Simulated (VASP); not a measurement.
Here is a VASP 6.6.1 calculation.

The input INCAR:

```
SYSTEM = Bi2Se3
ALGO = Normal
EDIFF = 1E-6
ENCUT = 500
GGA = CA
GGA_COMPAT = .False.
ISIF = 2
ISMEAR = 0
LASPH = .True.
LCHARG = .True.
LELF = .True.
LREAL = .False.
LVHAR = .True.
LWAVE = .False.
NBANDS = 32
NELM = 120
PREC = Accurate
SIGMA = 0.01
```

KPOINTS

```
k-points
0
Gamma
  8 8 8
  0 0 0
```

The input POSCAR:

```
Bi2Se3
1.0
    2.0525748694      1.1850546534      9.2951656723
   -2.0525748694      1.1850546534      9.2951656723
    0.0000000000     -2.3701093068      9.2951656723
Bi Se
2 3
Direct
    0.4013444852      0.4013444852      0.4013444852
    0.5986555148      0.5986555148      0.5986555148
    0.0000000000      0.0000000000      0.0000000000
    0.2092672972      0.2092672972      0.2092672972
    0.7907327028      0.7907327028      0.7907327028
```

Potentials or basis: VASP PAW LDA potentials, release 64 (Bi_d, Se).

Run with:

```bash
$ cat potpaw_LDA.64/Bi_d/POTCAR potpaw_LDA.64/Se/POTCAR > POTCAR
$ mpirun -np 1 vasp_std > vasp.out
```

Q: Estimate the largest force.

A: 0.032 eV/Å.

Q: Estimate the pressure.

A: 0.2 GPa.

Forces in eV/Å, atoms in the order of the input:
```
Bi   0.000  0.000 -0.017
Bi   0.000  0.000  0.017
Se   0.000  0.000  0.000
Se   0.000  0.000 -0.032
Se   0.000  0.000  0.032
```

The LDA single point behind this (5 atoms in its input) took 34 min on one MPI rank of virtual AMD Turin. The host was shared with other jobs, which can slow a run.
